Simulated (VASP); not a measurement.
Here is a VASP 6.6.1 calculation.

Contents of INCAR:

```
SYSTEM = Ag
PREC     = Accurate       ! precision mode
ENCUT    = 500            ! plane-wave cutoff, eV
EDIFF    = 1E-7           ! SCF threshold, eV
ISMEAR   = -1             ! smearing method
SIGMA    = 0.05           ! smearing width, eV
LREAL    = .FALSE.        ! projectors in reciprocal space
LASPH    = .TRUE.         ! aspherical terms in the spheres
NELM     = 120            ! most SCF steps
ALGO     = Normal         ! electronic algorithm
ISIF     = 3              ! what is computed and relaxed
LWAVE    = .FALSE.        ! write WAVECAR
LCHARG   = .FALSE.        ! write CHGCAR
GGA      = PS             ! functional
IBRION   = 2              ! ionic algorithm
NSW      = 60             ! ionic steps
EDIFFG   = -0.005         ! ionic threshold
GGA_COMPAT= .FALSE.      
NELMIN   = 4
```

KPOINTS

```
regular mesh
0
G
  18 18 18
  0 0 0
```

The input POSCAR:

```
Ag
1.0
    0.0000000000      2.0261564293      2.0261564293
    2.0261564293      0.0000000000      2.0261564293
    2.0261564293      2.0261564293      0.0000000000
Ag
1
Direct
    0.0000000000      0.0000000000      0.0000000000
```

Potentials or basis: VASP PAW PBE potentials, release 64 (Ag).

Launch:

```sh
$ cat potpaw_PBE.64/Ag/POTCAR > POTCAR
$ mpirun -np 1 vasp_std > vasp.out
```

Question: Predict the band gap on the k mesh.

Answer: Zero (an odd number of electrons rules out a gap without spin polarisation).

Final structure:
```
Ag
1.0
     0.00000    2.02616    2.02616
     2.02616    0.00000    2.02616
     2.02616    2.02616    0.00000
Ag
1
Direct
  0.00000 0.00000 0.00000
```

The PBEsol cell relaxation behind this took 20 s (wall time) on one MPI rank of Intel Xeon 8481C. The host was shared with other jobs, which can slow a run.
